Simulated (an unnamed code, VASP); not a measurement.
Two plane-wave programs on Ba

INCAR

```
SYSTEM = Ba
PREC = Accurate
ENCUT = 520
EDIFF = 1E-6
ISMEAR = -1
SIGMA = 0.1
LREAL = .FALSE.
LASPH = .TRUE.
NELM = 60
ALGO = Normal
ISIF = 2
LWAVE = .FALSE.
LCHARG = .FALSE.
GGA = PE
NBANDS = 17
```

KPOINTS

```
regular mesh
0
G
  10 10 7
  0 0 0
```

POSCAR

```
Ba
1.0
   -3.9722129368      3.9712011822      2.1502762647
    3.9712011822     -3.9722129368      2.1502762647
    3.9740620867      3.9740620867     -2.1521292950
Ba
2
Direct
    0.0000490125      0.9999509875      0.0000000000
    0.7499509875      0.2500490125      0.5000000000
```

Input for the unnamed code:

```yaml
crystal:
  lattice:
    - [-3.9722129368, 3.9712011822, 2.1502762647]
    - [3.9712011822, -3.9722129368, 2.1502762647]
    - [3.9740620867, 3.9740620867, -2.152129295]
  atoms:
    - { symbol: Ba, position: [4.90125e-05, 0.9999509875, 0.0] }
    - { symbol: Ba, position: [0.7499509875, 0.2500490125, 0.5] }
hamiltonian:
  xc: pbe
  pseudopotentials:
    kind: paw
    paw:
      Ba: "pseudopotentials/Ba.paw"
basis:
  ecutwfc: 420
  fft_grid_basis: typed
kpoints:
  mp_grid: { grid: [10, 10, 7], shift: [0, 0, 0] }
magnetization:
  spin_polarized: false
scf:
  occupations: { method: fermi_dirac, width: 0.1 }
  lower_state_search: "off"
output:
  stress: true
```

Alike in both runs: task single point; functional PBE; k mesh 10 × 10 × 7; occupations fermi-dirac, width 0.1 eV; no spin polarisation.

|  | VASP | unnamed code |
| --- | --- | --- |
| version | VASP 6.6.1 | unnamed code |
| potentials or method | VASP PAW PBE potentials, release 64 (Ba_sv) | plane waves (420 eV) with PAW, scalar-relativistic |
| plane-wave cutoff (eV) | 520 | 420 |
| valence electrons in the cell | 20 | 20 |

|  | VASP | unnamed code | unnamed code less VASP |
| --- | --- | --- | --- |
| pressure (GPa) | -0.7 | -0.7 | -0.05 |
| traceless stress, the component that is largest in VASP (GPa) | -0.06 | -0.05 | +0.014 |

Spin-orbit coupling is off throughout.

Time and hardware:

|  | unnamed code | VASP |
| --- | --- | --- |
| wall time | 31 s | not given |
| run on | 1 thread | 1 core |
| processor | Intel Xeon Platinum 8259CL (Skylake/Cascade Lake) | Intel Xeon 6975P-C (Granite Rapids) |
| launch command | `dft run input.yaml --threads 1 --pin off --max-ram 3584MiB --backend cpu --events-out ev --progress --plain --runs-dir out` | `mpirun -np 1 vasp_std > vasp.out` |

Each time is that of a single run on a host shared with other jobs, which can slow it. A run may also have computed things that aren't shown. The unnamed code was a development build. These times show the scale of the cost.
